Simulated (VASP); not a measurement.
Wanted: the native input for a VASP 6.6.1 run.

- Task: single point
- Functional: PBE
- Potentials or basis: VASP PAW PBE potentials, release 64 (Na_pv, V_sv, Te)
- Cutoff: 520 eV
- k mesh: 4 × 4 × 2
- Occupations: gaussian, width 0.2 eV
- Spin: collinear spin, ferromagnetic start
- Starting moments: [0.0, 0.0, 2.0, 2.0, 0.0, 0.0, 0.0] μB
- Dipole correction: no
- Further INCAR settings: ALGO = Normal; EDIFF = 1e-06; NBANDS = 42

The structure of Na2V2Te3 lies in POSCAR:

```
Na2V2Te3
1.0
    4.6444256437      0.0000000029      0.0000000000
   -2.3222128244      4.0221905920      0.0000000000
    0.0000000000      0.0000000000      9.6007580561
Na V Te
2 2 3
Direct
    0.6666666667      0.3333333333      0.6971278542
    0.6666666667      0.3333333333      0.3028721458
    0.0000000000      0.0000000000      0.5000000000
    0.3333333333      0.6666666667      0.0000000000
    0.0000000000      0.0000000000      0.1708591204
    0.0000000000      0.0000000000      0.8291408796
    0.3333333333      0.6666666667      0.5000000000
```

The cell was generated, and may not be a known phase.

These files were run (other wordings do the same):

INCAR

```
  PREC = Accurate
  ENCUT = 520
  EDIFF = 1E-6
  ISMEAR = 0
  SIGMA = 0.2
  LREAL = F
  LASPH = T
  NELM = 150
  ALGO = Normal
  ISIF = 2
  LWAVE = F
  LCHARG = T
  ISPIN = 2
  MAGMOM = 0 0 2 2 0 0 0
  LORBIT = 11
  LMAXMIX = 4
  GGA = PE
  LELF = T
  LVHAR = T
  NBANDS = 42
```

KPOINTS

```
regular mesh
0
Gamma
  4 4 2
```

Potentials or basis: VASP PAW PBE potentials, release 64 (Na_pv, V_sv, Te).

Command:

```sh
$ cat potpaw_PBE.64/Na_pv/POTCAR potpaw_PBE.64/V_sv/POTCAR potpaw_PBE.64/Te/POTCAR > POTCAR
$ mpirun -np 1 vasp_std > vasp.out
```

Results of the run:

```yaml
Pressure: 0.1 GPa
Largest_force: 0.034 eV/Å
Band_gap_on_the_k_mesh: zero (filled and empty bands overlap)
Net_moment: 6.02 μB per cell
Site_moments: Na +0.01; V +2.62, +2.76; Te -0.15, -0.10 (each value once) μB
Valence_electrons_inside_the_program's_atomic_spheres: Na 6.07; V 11.43, 11.22; Te 3.41, 3.49 (each value once)
```

Caveat: the k points lie up to 0.39 Å⁻¹ apart; spin-orbit coupling is left out, which moves the levels of the heavy elements.

Wall time 4 min on 1 thread of AMD EPYC 7R43 64-Core Processor (Zen 3), with other jobs on the host, peak memory 0.38 GiB.
